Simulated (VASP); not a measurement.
SiO2:

```
CELL_PARAMETERS angstrom
7.16000 0.00000 0.00000
0.00000 7.16000 0.00000
0.00000 0.00000 7.16000
ATOMIC_POSITIONS crystal
Si 0.25500 0.25500 0.25500
Si 0.24500 0.74500 0.75500
Si 0.75500 0.24500 0.74500
Si 0.74500 0.75500 0.24500
Si 0.99200 0.99200 0.99200
Si 0.50800 0.00800 0.49200
Si 0.49200 0.50800 0.00800
Si 0.00800 0.49200 0.50800
O 0.12500 0.12500 0.12500
O 0.37500 0.87500 0.62500
O 0.62500 0.37500 0.87500
O 0.87500 0.62500 0.37500
O 0.66000 0.66000 0.06200
O 0.84000 0.34000 0.56200
O 0.16000 0.84000 0.93800
O 0.34000 0.16000 0.43800
O 0.06200 0.66000 0.66000
O 0.56200 0.84000 0.34000
O 0.93800 0.16000 0.84000
O 0.43800 0.34000 0.16000
O 0.66000 0.06200 0.66000
O 0.34000 0.56200 0.84000
O 0.84000 0.93800 0.16000
O 0.16000 0.43800 0.34000
```

```yaml
Program: VASP 6.6.1
Task: relaxation of the atoms
Functional: PBE
Potentials_or_basis: VASP PAW PBE potentials, release 64 (Si, O)
Cutoff: 520 eV
k_mesh: 4 × 4 × 4
Occupations: fermi-dirac, width 0.02 eV
Spin: no spin polarisation
```

At the start: pressure 3.3 GPa; volume 15.29 Å³/atom.

Where does the relaxation end?

Over 27 steps the energy falls by 229.5 meV/atom at a fixed cell; space group P2_13 (No. 198, to 0.1 Å) before and after.

The path:
```tsv
step	energy change (eV)	largest force (eV/Å)	pressure (GPa)
1	0.0000	3.5049	3.27
2	2.0617	13.2231	12.60
3	-1.9208	3.9517	4.72
4	-4.1238	4.0089	8.94
5	-4.1589	4.5531	9.56
6	-4.3892	3.4122	10.76
7	-4.8179	0.4962	9.88
8	-4.8798	0.4320	9.50
9	-4.9743	0.9656	8.37
10	-4.9979	0.9353	8.22
11	-5.0650	0.8404	7.76
12	-5.1833	0.6537	6.80
13	-5.3475	0.4080	4.92
14	-5.3613	1.2083	1.03
15	-5.4092	0.6864	2.89
16	-5.4645	0.4260	1.56
17	-5.4722	0.3715	0.79
18	-5.4853	0.1916	0.65
19	-5.4880	0.2070	0.54
20	-5.4960	0.1468	0.41
21	-5.5055	0.0860	0.05
22	-5.5060	0.0378	0.07
23	-5.5061	0.0452	0.07
24	-5.5066	0.0341	0.13
25	-5.5072	0.0780	0.25
26	-5.5075	0.0562	0.29
27	-5.5080	0.0173	0.40
```

Final structure:
```yaml
crystal:
  lattice:
    - [7.16000, 0.00000, 0.00000]
    - [0.00000, 7.16000, 0.00000]
    - [0.00000, 0.00000, 7.16000]
  atoms:
    - { symbol: Si, position: [0.28130, 0.28130, 0.28130] }
    - { symbol: Si, position: [0.21870, 0.71870, 0.78130] }
    - { symbol: Si, position: [0.78130, 0.21870, 0.71870] }
    - { symbol: Si, position: [0.71870, 0.78130, 0.21870] }
    - { symbol: Si, position: [0.02081, 0.02081, 0.02081] }
    - { symbol: Si, position: [0.47919, 0.97919, 0.52081] }
    - { symbol: Si, position: [0.52081, 0.47919, 0.97919] }
    - { symbol: Si, position: [0.97919, 0.52081, 0.47919] }
    - { symbol: O, position: [0.15094, 0.15094, 0.15094] }
    - { symbol: O, position: [0.34906, 0.84906, 0.65094] }
    - { symbol: O, position: [0.65094, 0.34906, 0.84906] }
    - { symbol: O, position: [0.84906, 0.65094, 0.34906] }
    - { symbol: O, position: [0.63944, 0.66236, 0.04234] }
    - { symbol: O, position: [0.86056, 0.33764, 0.54234] }
    - { symbol: O, position: [0.13944, 0.83764, 0.95766] }
    - { symbol: O, position: [0.36056, 0.16236, 0.45766] }
    - { symbol: O, position: [0.04234, 0.63944, 0.66236] }
    - { symbol: O, position: [0.54234, 0.86056, 0.33764] }
    - { symbol: O, position: [0.95766, 0.13944, 0.83764] }
    - { symbol: O, position: [0.45766, 0.36056, 0.16236] }
    - { symbol: O, position: [0.66236, 0.04234, 0.63944] }
    - { symbol: O, position: [0.33764, 0.54234, 0.86056] }
    - { symbol: O, position: [0.83764, 0.95766, 0.13944] }
    - { symbol: O, position: [0.16236, 0.45766, 0.36056] }
```

The PBE relaxation behind this (24 atoms in its input) took 24 min of wall time on 4 MPI ranks of Intel Xeon Platinum 8488C (Sapphire Rapids). The command was `mpirun -np 4 vasp_std > vasp.out`. The host was shared with other jobs, which can slow a run.
